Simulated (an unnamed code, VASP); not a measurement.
**One calculation of HC8Cl, two programs**

```
C Cl H
1.0
     4.93140    0.00000    0.00000
    -2.46570    4.27072    0.00000
     0.00000    0.00000   18.00000
C Cl H
8 1 1
Cartesian
  0.0000 1.4236 4.0000
  -1.2329 3.5589 4.0000
  2.4657 1.4236 4.0000
  1.2329 3.5589 4.0000
  1.2329 0.7118 4.0000
  0.0000 2.8471 4.0000
  3.6986 0.7118 4.0000
  2.4657 2.8471 4.0000
  -0.7200 1.4236 6.0800
  0.7200 1.4236 6.0800
```

Alike in both runs: task single point; functional PBE; dispersion D3(BJ); k mesh 6 × 6 × 1; occupations gaussian, width 0.1 eV; no spin polarisation.

|  | VASP | unnamed code |
| --- | --- | --- |
| version | VASP 6.6.1 | unnamed code |
| potentials or method | VASP PAW PBE potentials, release 64 (C, Cl, H), cutoff 520 eV | scalar-relativistic, plane waves, PAW |
| valence electrons in the cell | 40 | 40 |

|  | VASP | unnamed code | unnamed code less VASP |
| --- | --- | --- | --- |
| gap on the k mesh at the Fermi level (eV) | 0.53 | 0.53 | +0.002 |
| least direct gap on the mesh (eV) | 0.53 | 0.53 | +0.002 |
| rms of the force components (eV/Å) | 1.690 | 1.684 | -0.0060 |

Atom by atom the forces differ by 0.015 eV/Å (rms over components).

How long it took:

|  | VASP | unnamed code |
| --- | --- | --- |
| wall time | not given | 22 s |
| run on | 1 core | 1 thread |
| processor | Intel Xeon 8259CL | Arm Neoverse V1 |
| launch command | `mpirun -np 1 vasp_std > vasp.out` | `dft run input.yaml --threads 1 --pin off --max-ram 3072MiB --backend cpu --events-out ev --progress --plain --runs-dir out` |

Each run was timed once on a shared host, so it is rough. A time includes anything else that the run computed. The unnamed code was a development build. These times show the scale of the cost.
